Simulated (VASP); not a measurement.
# Sr (Cmmm) in VASP: single point with PBEsol

Aim: the single point of Sr with PBEsol.

Program: VASP 6.6.1. These are calculated values, not measurements. Logs are shortened: lines on timing, memory, paths and dates and some standing lists are left out, and cuts for length are marked.

**1. The cell of the first run**

Symmetry: Cmmm, No. 65, orthorhombic system. Conventional cell: a = 10.988 Å, b = 21.172 Å, c = 4.421 Å, α = 90.00°, β = 90.00°, γ = 90.00°. Sr (site symmetry mmm) has 2 Sr at 4.42 Å within 5.8 Å.

**2. Single point, PBEsol (strain +0.1125 x Voigt [0, 1, 0, 0, 0, 0])**

File INCAR:

```
  ALGO = Normal
  EDIFF = 1E-6
  ENCUT = 500
  GGA = PS
  GGA_COMPAT = False
  ISIF = 2
  ISMEAR = 0
  LASPH = True
  LCHARG = False
  LREAL = False
  LWAVE = False
  NBANDS = 11
  NELM = 120
  PREC = Accurate
  SIGMA = 0.03
```

File KPOINTS:

```
k-points
0
Gamma
  6 6 8
```

File POSCAR:

```
Sr
1.0
   10.9876299658      0.0000000000      0.0000000000
   -5.4938149829     10.5860679290      0.0000000000
    0.0000000000      0.0000000000      4.4211119100
Sr
1
Direct
    0.0000000000      0.0000000000      0.0000000000
```

Potentials or basis: VASP PAW PBE potentials, release 64 (Sr_sv).

On the command line:

```console
$ cat potpaw_PBE.64/Sr_sv/POTCAR > POTCAR
$ mpirun -np 1 vasp_std > vasp.out
```

OUTCAR:

```text
EDIFF = 1E-6
   ENCUT = 500
   GGA = PS
   ISIF = 2
   ISMEAR = 0
   LASPH = True
   LREAL = False
   NELM = 120
   PREC = Accurate

 ion  position               nearest neighbor table
   1  0.000  0.000  0.000-

  LATTYP: Found a base centered orthorhombic cell.
 ALAT       =    10.9876299658
 B/A-ratio  =     1.9269065234
 C/A-ratio  =     0.4023717511

  Lattice vectors:

 A1 = (   5.4938149829, -10.5860679290,   0.0000000000)
 A2 = (   5.4938149829,  10.5860679290,   0.0000000000)
 A3 = (   0.0000000000,   0.0000000000,   4.4211119100)

Analysis of symmetry for initial positions (statically):
=====================================================================
 Subroutine PRICEL returns:
 Original cell was already a primitive cell.

 Routine SETGRP: Setting up the symmetry group for a
 base centered orthorhombic supercell.

 Subroutine GETGRP returns: Found  8 space group operations
 (whereof  8 operations were pure point group operations)
 out of a pool of  8 trial point group operations.

The static configuration has the point symmetry D_2h.

Analysis of symmetry for dynamics (positions and initial velocities):
=====================================================================
 Subroutine PRICEL returns:
 Original cell was already a primitive cell.

 Routine SETGRP: Setting up the symmetry group for a
 base centered orthorhombic supercell.

 Subroutine GETGRP returns: Found  8 space group operations
 (whereof  8 operations were pure point group operations)
 out of a pool of  8 trial point group operations.

The dynamic configuration has the point symmetry D_2h.

 Subroutine INISYM returns: Found  8 space group operations
 (whereof  8 operations are pure point group operations),
 and found     1 'primitive' translations

----------------------------------------------------------------------------------------

                                     Primitive cell

  volume of cell :     514.2452

  direct lattice vectors                    reciprocal lattice vectors
    10.987629966  0.000000000  0.000000000     0.091011438  0.047231890  0.000000000
    -5.493814983 10.586067929  0.000000000     0.000000000  0.094463781  0.000000000
     0.000000000  0.000000000  4.421111910     0.000000000  0.000000000  0.226187443

  length of vectors
    10.987629966 11.926727852  4.421111910     0.102537472  0.094463781  0.226187443

  position of ions in fractional coordinates (direct lattice)
     0.000000000  0.000000000  0.000000000

  ion indices of the primitive-cell ions
   primitive index   ion index
                 1           1

----------------------------------------------------------------------------------------

 KPOINTS: k-points

Automatic generation of k-mesh.
 Grid dimensions read from file:
 generate k-points for:    6    6    8

 Generating k-lattice:

  Cartesian coordinates                     Fractional coordinates (reciprocal lattice)
     0.015168573  0.007871982  0.000000000     0.166666667  0.000000000  0.000000000
     0.000000000  0.015743963  0.000000000     0.000000000  0.166666667  0.000000000
     0.000000000  0.000000000  0.028273430     0.000000000  0.000000000  0.125000000

  Length of vectors
     0.017089579  0.015743963  0.028273430

  Shift w.r.t. Gamma in fractional coordinates (k-lattice)
     0.000000000  0.000000000  0.000000000

 Subroutine IBZKPT returns following result:
 ===========================================

 Found     65 irreducible k-points:

 Following reciprocal coordinates:
            Coordinates               Weight
  0.000000  0.000000  0.000000      1.000000
  0.166667  0.000000  0.000000      4.000000
  0.333333 -0.000000  0.000000      4.000000
  0.500000 -0.000000  0.000000      2.000000
  0.000000  0.166667  0.000000      2.000000
  0.166667  0.166667  0.000000      4.000000
[... 16 lines left out ...]
  0.000000  0.333333  0.125000      4.000000
  0.166667  0.333333  0.125000      8.000000
 [... further k-points ...]
   k-points           NKPTS =     65   k-points in BZ     NKDIM =     65   number of bands    NBANDS=     11
   number of dos      NEDOS =    301   number of ions     NIONS =      1
   total plane-waves  NPLWV = 230400
   dimension x,y,z NGX =    80 NGY =   90 NGZ =   32
   dimension x,y,z NGXF=   160 NGYF=  180 NGZF=   64
   ions per type =               1
   NGX,Y,Z   is equivalent  to a cutoff of  12.10, 12.55, 12.03 a.u.
   NGXF,Y,Z  is equivalent  to a cutoff of  24.21, 25.09, 24.07 a.u.
 SYSTEM =  unknown system
   PREC   = accura    normal or accurate (medium, high low for compatibility)
   ISTART =      0    job   : 0-new  1-cont  2-samecut
   ICHARG =      2    charge: 1-file 2-atom 10-const
   ISPIN  =      1    spin polarized calculation?
   LNONCOLLINEAR =      F non collinear calculations
   LSORBIT =      F    spin-orbit coupling
   LASPH  =      T    aspherical Exc in radial PAW
   ENCUT  =  500.0 eV  36.75 Ry    6.06 a.u.  20.03 21.75  8.06*2*pi/ulx,y,z
   NELM   =    120;   NELMIN=  2; NELMDL= -5     # of ELM steps
   EDIFF  = 0.1E-05   stopping-criterion for ELM
   LREAL  =      F    real-space projection
   EDIFFG = 0.1E-04   stopping-criterion for IOM
   NSW    =      0    number of steps for IOM
   IBRION =     -1    ionic relax: 0-MD 1-quasi-New 2-CG
   NFREE  =      0    steps in history (QN), initial steepest desc. (CG)
   ISIF   =      2    stress and relaxation
   ISYM   =      2    0-nonsym 1-usesym 2-fastsym
   POTIM  = 0.5000    time-step for ionic-motion
   TEBEG  =    0.0;   TEEND  =   0.0 temperature during run
   PSTRESS=    0.0 pullay stress
   NELECT =      10.0000    total number of electrons
   NUPDOWN=      -1.0000    fix difference up-down
   EMIN   =  10.00;   EMAX   =-10.00  energy-range for DOS
   EFERMI =   0.00;   METHOD = LEGACY
   ISMEAR =     0;   SIGMA  =   0.03  broadening in eV -4-tet -1-fermi 0-gaus
   EFERMI_NEDOS =   21; number of points for ismear=-14 and -15
   IALGO  =     38    algorithm
   IMIX   =      4    mixing-type and parameters
     AMIX     =   0.40;   BMIX     =  1.00
     AMIX_MAG =   1.60;   BMIX_MAG =  1.00
  volume/ion in A,a.u.               =     514.25      3470.30
  Fermi-wavevector in a.u.,A,eV,Ry     =   0.440235  0.831924  2.636905  0.193807
  Thomas-Fermi vector in A             =   1.414804
   LORBIT       =      0    0 simple, 1 ext, 2 COOP (PROOUT), +10 PAW based schemes
   GGA     = PS    functional components
   LHFCALC =     F    Hartree Fock is set to
   AEXX    =    0.0000 exact exchange contribution
   IVDW    =     0    specifies the selected vdW correction
   LEPSILON=     F    determine dielectric tensor
   LRPA    =     F    only Hartree local field effects (RPA)
 non-spin polarized calculation
 Gauss-broadening in eV      SIGMA  =   0.03
  energy-cutoff  :      500.00
  volume of cell :      514.25
 maximum number of plane-waves:     13108
   NGX = 41   NGY = 43   NGZ = 17

 number of electron      10.0000000 magnetization

 Free energy of the ion-electron system (eV)
  ---------------------------------------------------
  ext. energy  EPLUGINS =         0.00000000
  ---------------------------------------------------
  free energy    TOTEN  =        -0.30154852 eV

  energy without entropy =       -0.30154852  energy(sigma->0) =       -0.30154852

 E-fermi :  -1.5673     XC(G=0):  -1.9890

 val. band max:       -1.7445386455   @ k =   0.5000   0.1667   0.5000
 cond. band min:      -1.4162045651   @ k =   0.0000   0.0000   0.5000
 fundamental gap:      0.3283340805
 Fermi energy:        -1.5672880531

 k-point     1 :       0.0000    0.0000    0.0000
  band No.  band energies     occupation
      1     -39.9306      2.00000
      2     -21.9157      2.00000
      3     -21.9157      2.00000
      4     -21.7693      2.00000
      5      -3.7945      2.00000
      6      -1.1684      0.00000
      7      -1.1530      0.00000
      8      -1.1409      0.00000
      9      -0.7822      0.00000
     10      -0.7628      0.00000
     11       0.3522      0.00000

 k-point     2 :       0.1667    0.0000    0.0000
  band No.  band energies     occupation
      1     -39.9306      2.00000
      2     -21.9157      2.00000
      3     -21.9157      2.00000
      4     -21.7693      2.00000
      5      -3.7933      2.00000
      6      -1.2038      0.00000
      7      -1.1714      0.00000
      8      -1.1175      0.00000
      9      -0.7730      0.00000
     10      -0.7636      0.00000
     11       0.4297      0.00000

 k-point     3 :       0.3333   -0.0000    0.0000
  band No.  band energies     occupation
      1     -39.9306      2.00000
      2     -21.9157      2.00000
      3     -21.9157      2.00000
      4     -21.7693      2.00000
      5      -3.7907      2.00000
      6      -1.2573      0.00000
      7      -1.1856      0.00000
      8      -1.1060      0.00000
      9      -0.7763      0.00000
     10      -0.7461      0.00000
     11       0.6076      0.00000

 k-point     4 :       0.5000   -0.0000    0.0000
  band No.  band energies     occupation
      1     -39.9306      2.00000
      2     -21.9157      2.00000
      3     -21.9157      2.00000
      4     -21.7693      2.00000
      5      -3.7895      2.00000
      6      -1.2799      0.00000
      7      -1.1919      0.00000
      8      -1.1033      0.00000
      9      -0.7801      0.00000
     10      -0.7363      0.00000
     11       0.5506      0.00000
[... 239 lines left out ...]
 k-point    22 :      -0.3333    0.1667    0.1250
  band No.  band energies     occupation
      1     -39.9302      2.00000
      2     -21.9149      2.00000
      3     -21.9148      2.00000
      4     -21.7790      2.00000
      5      -3.6216      2.00000
      6      -1.2178      0.00000
      7      -1.1663      0.00000
      8      -1.0190      0.00000
      9      -0.7077      0.00000
     10      -0.6886      0.00000
     11       0.3696      0.00000

 k-point    23 :       0.0000    0.3333    0.1250
  band No.  band energies     occupation
      1     -39.9302      2.00000
      2     -21.9149      2.00000
      3     -21.9148      2.00000
      4     -21.7790      2.00000
      5      -3.6230      2.00000
      6      -1.2191      0.00000
      7      -1.1426      0.00000
      8      -1.0291      0.00000
      9      -0.7147      0.00000
     10      -0.6829      0.00000
     11       0.3581      0.00000

 k-point    24 :       0.1667    0.3333    0.1250
  band No.  band energies     occupation
      1     -39.9302      2.00000
      2     -21.9149      2.00000
      3     -21.9148      2.00000
      4     -21.7790      2.00000
      5      -3.6217      2.00000
      6      -1.2249      0.00000
      7      -1.1729      0.00000
      8      -1.0174      0.00000
      9      -0.7046      0.00000
     10      -0.6843      0.00000
     11       0.3665      0.00000

 [... further k-points ...]
[... 5 lines left out ...]
  --------------------------------------------------------------------------------------
  -------------------------------------------------------------------------------------
  Total       -0.0057026     -0.0044186      0.1738204      0.0000000      0.0000000      0.0000000
  in kB       -0.0177669     -0.0137665      0.5415532      0.0000000      0.0000000      0.0000000
  external PRESSURE =       0.1700066 kB  Pullay stress =       0.0000000 kB

 VOLUME and BASIS-vectors are now :
 -----------------------------------------------------------------------------
  energy-cutoff  :      500.00
  volume of cell :      514.25
      direct lattice vectors                 reciprocal lattice vectors
    10.987629966  0.000000000  0.000000000     0.091011438  0.047231890  0.000000000
    -5.493814983 10.586067929  0.000000000     0.000000000  0.094463781  0.000000000
     0.000000000  0.000000000  4.421111910     0.000000000  0.000000000  0.226187443

 POSITION                                       TOTAL-FORCE (eV/Angst)
 -----------------------------------------------------------------------------------
      0.00000      0.00000      0.00000        -0.000000      0.000000      0.000000
 -----------------------------------------------------------------------------------
    total drift:                                0.000000      0.000000      0.000000

  FREE ENERGIE OF THE ION-ELECTRON SYSTEM (eV)
  ---------------------------------------------------
  free  energy   TOTEN  =        -0.3015485203 eV

  energy  without entropy=       -0.3015485203  energy(sigma->0) =       -0.30154852
```

Wall time 4.7 min (1 thread of Intel Xeon 8481C, shared host); peak memory 0.72 GiB.

Results:

```yaml
Free_energy: -0.3015 eV
Pressure: 0.0 GPa
Band_gap_on_the_k_mesh: 0.33 eV (least direct gap 0.34 eV)
```

Caveat: the cell differs from its parent crystal (strain +0.1125 x Voigt [0, 1, 0, 0, 0, 0]); the PAW data sets were made with another functional, which shifts forces and pressure a little. A k mesh can miss the band edges.
